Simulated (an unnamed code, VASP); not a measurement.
## S in VASP and in the unnamed code

The input INCAR:

```
SYSTEM = S
PREC     = Accurate       ! precision mode
ENCUT    = 400            ! plane-wave cutoff, eV
EDIFF    = 1E-8           ! SCF threshold, eV
ISMEAR   = -1             ! smearing method
SIGMA    = 0.03           ! smearing width, eV
LREAL    = .FALSE.        ! projectors in reciprocal space
LASPH    = .TRUE.         ! aspherical terms in the spheres
NELM     = 120            ! most SCF steps
ALGO     = Normal         ! electronic algorithm
ISIF     = 2              ! what is computed and relaxed
LWAVE    = .FALSE.        ! write WAVECAR
LCHARG   = .FALSE.        ! write CHGCAR
LEFG     = .TRUE.       
NBANDS   = 9              ! bands
GGA_COMPAT= .FALSE.
```

File KPOINTS:

```
regular mesh
0
G
  16 16 16
  0 0 0
```

POSCAR

```
S
1.0
    0.0000000000      1.9939585068      1.9939585068
    1.9939585068      0.0000000000      1.9939585068
    1.9939585068      1.9939585068      0.0000000000
S
1
Direct
    0.0000000000      0.0000000000      0.0000000000
```

Input for the unnamed code:

```yaml
crystal:
  lattice:
    - [0.0, 1.9939585068, 1.9939585068]
    - [1.9939585068, 0.0, 1.9939585068]
    - [1.9939585068, 1.9939585068, 0.0]
  atoms:
    - { symbol: S, position: [0.0, 0.0, 0.0] }
kpoints:
  mp_grid: { grid: [16, 16, 16] }
  band_path:
    path:
      - [0.0, 0.0, 0.0]
      - [0.5, 0.0, 0.5]
      - [0.625, 0.25, 0.625]
      - [0.375, 0.375, 0.75]
      - [0.0, 0.0, 0.0]
      - [0.5, 0.5, 0.5]
      - [0.5, 0.25, 0.75]
      - [0.5, 0.0, 0.5]
    npoints: 5
scf:
  occupations: { method: fermi_dirac, width: 0.03 }
hamiltonian:
  xc: lda
  pseudopotentials: { kind: paw }
output:
  forces: true
  stress: true
  eigenvalues: true
  efg: { contact_densities: true }
```

Alike in both runs: task electric field gradients; functional LDA; k mesh 16 × 16 × 16; occupations fermi-dirac, width 0.03 eV; no spin polarisation.

|  | VASP | unnamed code |
| --- | --- | --- |
| version | VASP 6.6.1 | unnamed code |
| potentials or method | VASP PAW LDA potentials, release 64 (S) | PAW with the unnamed code's default frozen-core files, scalar-relativistic |
| plane-wave cutoff (eV) | 400 | 420 |
| valence electrons in the cell | 6 | 6 |

```csv
,VASP,unnamed code,unnamed code less VASP
pressure (GPa),-6.5,-6.5,-0.01
```

LDA's correlation is that of Perdew and Zunger in VASP and of Perdew and Wang (1992) in the unnamed code.
